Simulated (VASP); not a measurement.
# Ti (P6/mmm) in VASP: vibrations by perturbation theory with LDA

Aim: the vibrations by perturbation theory of Ti with LDA.

All numbers are computed with VASP 6.6.1; they aren't measurements. Logs are shortened: lines on timing, memory, paths and dates and some standing lists are left out, and cuts for length are marked.

## 1. The cell of the first run

Symmetry: P6/mmm, No. 191, hexagonal system. Conventional cell: a = 4.451 Å, b = 4.451 Å, c = 2.770 Å, α = 90.00°, β = 90.00°, γ = 120.00°. Ti (site symmetry 6/mmm) has 14 Ti at 2.77 to 2.92 Å within 3.7 Å. Ti (site symmetry -6m2) has 11 Ti at 2.57 to 2.92 Å within 3.4 Å.

This isn't the form of Ti at room conditions, which is hcp.

## 2. Vibrations by perturbation theory, LDA

The input, INCAR:

```
PREC = Accurate ; ENCUT = 550
EDIFF = 1E-8 ; ISMEAR = 0
SIGMA = 0.15 ; LREAL = F
LASPH = T ; NELM = 120
ALGO = Normal ; ISIF = 2
LWAVE = F ; LCHARG = F
NBANDS = 25 ; IBRION = 8
NSW = 1 ; GGA_COMPAT = F
KPAR = 8
```

The input, KPOINTS:

```
Automatic mesh
0
Gamma
  12 12 14
```

The input, POSCAR:

```
Ti
1.0
    4.4510581778      0.0000000000      0.0000000000
   -2.2255290889      3.8547294557      0.0000000000
    0.0000000000      0.0000000000      2.7704392760
Ti
3
Direct
    0.0000000000      0.0000000000      0.0000000000
    0.3333333333      0.6666666667      0.5000000000
    0.6666666667      0.3333333333      0.5000000000
```

Potentials or basis: VASP PAW LDA potentials, release 64 (Ti_sv).

The run is started by

```console
$ cat potpaw_LDA.64/Ti_sv/POTCAR > POTCAR
$ mpirun -np 8 vasp_std > vasp.out
```

OUTCAR:

```text
PREC = Accurate
   ENCUT = 550
   EDIFF = 1E-8
   ISMEAR = 0
   LREAL = F
   LASPH = T
   NELM = 120
   ISIF = 2
   IBRION = 8
   NSW = 1

 ion  position               nearest neighbor table
   1  0.000  0.000  0.000-   2 2.92   3 2.92   2 2.92   3 2.92   3 2.92   3 2.92   2 2.92   2 2.92
                             3 2.92   3 2.92   2 2.92   2 2.92
   2  0.333  0.667  0.500-   3 2.57   3 2.57   3 2.57   1 2.92   1 2.92   1 2.92   1 2.92   1 2.92
                             1 2.92
   3  0.667  0.333  0.500-   2 2.57   2 2.57   2 2.57   1 2.92   1 2.92   1 2.92   1 2.92   1 2.92
                             1 2.92

  LATTYP: Found a hexagonal cell.
 ALAT       =     4.4510581778
 C/A-ratio  =     0.6224226162

  Lattice vectors:

 A1 = (   4.4510581778,   0.0000000000,   0.0000000000)
 A2 = (  -2.2255290889,   3.8547294557,   0.0000000000)
 A3 = (   0.0000000000,   0.0000000000,   2.7704392760)

Analysis of symmetry for initial positions (statically):
=====================================================================
 Subroutine PRICEL returns:
 Original cell was already a primitive cell.

 Routine SETGRP: Setting up the symmetry group for a
 hexagonal supercell.

 Subroutine GETGRP returns: Found 24 space group operations
 (whereof 24 operations were pure point group operations)
 out of a pool of 24 trial point group operations.

The static configuration has the point symmetry D_6h.

Analysis of symmetry for dynamics (positions and initial velocities):
=====================================================================
 Subroutine PRICEL returns:
 Original cell was already a primitive cell.

 Routine SETGRP: Setting up the symmetry group for a
 hexagonal supercell.

 Subroutine GETGRP returns: Found 24 space group operations
 (whereof 24 operations were pure point group operations)
 out of a pool of 24 trial point group operations.

The dynamic configuration has the point symmetry D_6h.

 Subroutine INISYM returns: Found 24 space group operations
[... 852 lines left out ...]
      0.00000      0.00000      0.00000         0.000000      0.000000     -0.000000
     -0.00000      2.56982      1.38522        -0.000000     -0.000000      0.000000
      2.22553      1.28491      1.38522        -0.000000      0.000000     -0.000000
 -----------------------------------------------------------------------------------
    total drift:                                0.000000      0.000000     -0.000000

  FREE ENERGIE OF THE ION-ELECTRON SYSTEM (eV)
  ---------------------------------------------------
  free  energy   TOTEN  =       -25.7342884408 eV

  energy  without entropy=      -25.7012584757  energy(sigma->0) =      -25.71777346

[... ionic steps 2 to 3 ...]

--------------------------------------- Ionic step        4  -------------------------------------------

------------------------ aborting loop because EDIFF is reached ----------------------------------------
[... 11 lines left out ...]
[... ionic steps 8 to 8 ...]

--------------------------------------- Ionic step        9  -------------------------------------------

 Free energy of the ion-electron system (eV)
  ---------------------------------------------------
  ---------------------------------------------------
  free energy    TOTEN  =        -0.55666244 eV

  energy without entropy =       -0.55666243

------------------------ aborting loop because EDIFF is reached ----------------------------------------

 INTERNAL STRAIN TENSOR  FOR ION    2  DIRECTION 3   (eV/Angst):
 -----------------------------------------------------------------------------
     0.03239 -0.00000  0.00000
     0.00000  0.03239 -0.00000
     0.00000  0.00000  0.03199

 INTERNAL STRAIN TENSOR FOR ION    3 for displacements in x,y,z  (eV/Angst):
          X           Y           Z          XY          YZ          ZX
  --------------------------------------------------------------------------------
  x     0.00000     0.00000     0.00000    -1.52616     0.00000     0.00000
  y    -1.52616     1.52616     0.00000     0.00000     0.00000     0.00000
  z     0.00000     0.00000     0.00000     0.00000     0.00000     0.00000

 SECOND DERIVATIVES (NOT SYMMETRIZED)
 ------------------------------------
               1X          1Y          1Z          2X          2Y          2Z          3X          3Y          3Z
  1X    -3.470734    0.000000    0.000000    1.735367    0.000000    0.000000    1.735367    0.000000    0.000000
  1Y     0.000000   -3.470734    0.000000    0.000000    1.735367    0.000000    0.000000    1.735367    0.000000
  1Z     0.000000    0.000000   -5.872837    0.000000   -0.000000    2.936418    0.000000   -0.000000    2.936418
  2X     1.748392    0.000000    0.000000   -4.040608   -0.000000    0.000000    2.292216    0.000000    0.000000
  2Y     0.000000    1.748392    0.000000   -0.000000   -4.040608    0.000000   -0.000000    2.292216    0.000000
  2Z     0.000000   -0.000000    2.946497   -0.000000    0.000000   -3.107404    0.000000    0.000000    0.160907
  3X     1.748392    0.000000    0.000000    2.292216    0.000000    0.000000   -4.040608   -0.000000    0.000000
  3Y     0.000000    1.748392    0.000000   -0.000000    2.292216    0.000000   -0.000000   -4.040608    0.000000
  3Z     0.000000   -0.000000    2.946497    0.000000    0.000000    0.160907   -0.000000    0.000000   -3.107404

 Eigenvectors and eigenvalues of the dynamical matrix
 ----------------------------------------------------

   1 f  =    6.709524 THz    42.157181 2PiTHz  223.805621 cm-1    27.748348 meV
             X         Y         Z           dx          dy          dz
      0.000000  0.000000  0.000000     0.000000    0.000000   -0.816030
     -0.000000  2.569820  1.385220     0.000000    0.000000    0.408715
      2.225529  1.284910  1.385220    -0.000000   -0.000000    0.408715
[... 43 lines left out ...]
   9 f/i=    0.009108 THz     0.057227 2PiTHz    0.303811 cm-1     0.037668 meV
             X         Y         Z           dx          dy          dz
      0.000000  0.000000  0.000000     0.345466   -0.464383    0.000000
     -0.000000  2.569820  1.385220     0.344176   -0.462649    0.000000
      2.225529  1.284910  1.385220     0.344176   -0.462649    0.000000

--------------------------------------------------------------------------------------------------------

 ELASTIC MODULI CONTR FROM IONIC RELAXATION (kBar)
 Direction    XX          YY          ZZ          XY          YZ          ZX
 --------------------------------------------------------------------------------
 XX         -24.7934     24.7934      0.0000      0.0000      0.0000      0.0000
 YY          24.7934    -24.7934      0.0000     -0.0000     -0.0000      0.0000
 ZZ           0.0000      0.0000      0.0000      0.0000      0.0000      0.0000
 XY           0.0000     -0.0000      0.0000    -24.7934      0.0000      0.0000
 YZ           0.0000     -0.0000      0.0000      0.0000     -0.0000      0.0000
 ZX           0.0000      0.0000      0.0000      0.0000      0.0000      0.0000
 --------------------------------------------------------------------------------
```

OSZICAR:

```text
N       E                     dE             d eps       ncg     rms          rms(c)
DAV:   1     0.436240155037E+03    0.43624E+03   -0.19190E+04  7600   0.187E+03
DAV:   2     0.203121729642E+02   -0.41593E+03   -0.40900E+03  7685   0.529E+02
DAV:   3    -0.251979419537E+02   -0.45510E+02   -0.44373E+02 13867   0.149E+02
DAV:   4    -0.284931272592E+02   -0.32952E+01   -0.32683E+01 10677   0.376E+01
[... 134 lines left out ...]
RMM:  21    -0.556662024305E+00    0.25776E-07   -0.32016E-06 27787   0.128E-03    0.635E-05
RMM:  22    -0.556662172340E+00   -0.14803E-06   -0.28800E-06 27066   0.120E-03    0.708E-05
RMM:  23    -0.556662273794E+00   -0.10145E-06   -0.26666E-06 27738   0.114E-03    0.662E-05
RMM:  24    -0.556662427876E+00   -0.15408E-06   -0.23398E-06 27674   0.109E-03    0.565E-05
RMM:  25    -0.556662442840E+00   -0.14964E-07   -0.20262E-06 28965   0.103E-03    0.644E-05
 Linear response finished
```

stdout:

```text
POSCAR found type information on POSCAR Ti
 POSCAR found :  1 types and       3 ions
 scaLAPACK will be used
 -----------------------------------------------------------------------------
|                                                                             |
|           W    W    AA    RRRRR   N    N  II  N    N   GGGG   !!!           |
|           W    W   A  A   R    R  NN   N  II  NN   N  G    G  !!!           |
[... 29 lines left out ...]
 first order change of Fermi-energy  -0.49487E-03
 force on displaced ion       1 direction 3 :  -0.000  -0.000  -5.873
 Linear response progress:
 first order change of Fermi-energy   0.73263E-04
 force on displaced ion       2 direction 1 :  -4.041   0.005   0.000
 Linear response progress:
 first order change of Fermi-energy  -0.37464E-03
 force on displaced ion       2 direction 3 :   0.000  -0.000  -3.107
 Linear response finished
```

Wall time 12 min (8 MPI ranks of AMD EPYC 7R13 (Zen 3), shared host); peak memory 1.3 GiB.

Results:

| Item | Value |
| --- | --- |
| Highest phonon frequency at Γ | 224 cm⁻¹ |

Phonon frequencies in cm⁻¹ (negative: imaginary):
| q point | frequencies |
| --- | --- |
| (0.000, 0.000, 0.000) | 0 0 0 136 172 172 190 190 224 |
